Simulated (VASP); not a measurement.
Set up this calculation in VASP 6.6.1, as the native input.

- Task: single point
- Functional: PBE
- Potentials or basis: VASP PAW PBE potentials, release 64 (Zr_sv, Ti_sv, B)
- Cutoff: 520 eV
- k mesh: 6 × 4 × 4
- Occupations: gaussian, width 0.2 eV
- Spin: no spin polarisation
- Dipole correction: no
- Further INCAR settings: ALGO = Normal; EDIFF = 1e-06; NBANDS = 40

The structure of Zr3TiB4 lies in POSCAR:

```
Zr3TiB4
1.0
    0.0001497699     -3.1990215331      0.0003637987
   -4.9643776057      0.0002022561     -0.0042966763
    0.1325624149      0.0005034402     -6.4957767528
Zr Ti B
3 1 4
Direct
    0.5000126014      0.1236703436      0.8293043438
    0.5000092537      0.3682021786      0.3184298057
   -0.0000202186      0.6248391566      0.6752940615
    0.9999861046      0.8645482499      0.1836580082
    0.0000261864      0.4303810553      0.0283479043
    0.5000054605      0.6020164362      0.9778880072
    0.4999689780      0.9051603545      0.4649443003
    1.0000116340      0.0811822255      0.5221335689
```

These files were run (other wordings do the same):

INCAR

```
  ALGO = Normal
  EDIFF = 1E-6
  ENCUT = 520
  GGA = PE
  ISIF = 2
  ISMEAR = 0
  LASPH = T
  LCHARG = F
  LREAL = F
  LWAVE = F
  NBANDS = 40
  NELM = 80
  PREC = Accurate
  SIGMA = 0.2
```

KPOINTS

```
k-points
0
Gamma
  6 4 4
```

Potentials or basis: VASP PAW PBE potentials, release 64 (Zr_sv, Ti_sv, B).

The run is started by

```sh
$ cat potpaw_PBE.64/Zr_sv/POTCAR potpaw_PBE.64/Ti_sv/POTCAR potpaw_PBE.64/B/POTCAR > POTCAR
$ mpirun -np 1 vasp_std > vasp.out
```

It gave:

```
Pressure               : 0.1 GPa
Largest force          : 0.020 eV/Å
Band gap on the k mesh : zero (bands 30 and 31 overlap by 1.50 eV)
```

Wall time 110 s on 1 thread of Intel(R) Xeon(R) 6975P-C (Granite Rapids) (shared host), peak memory 0.31 GiB.
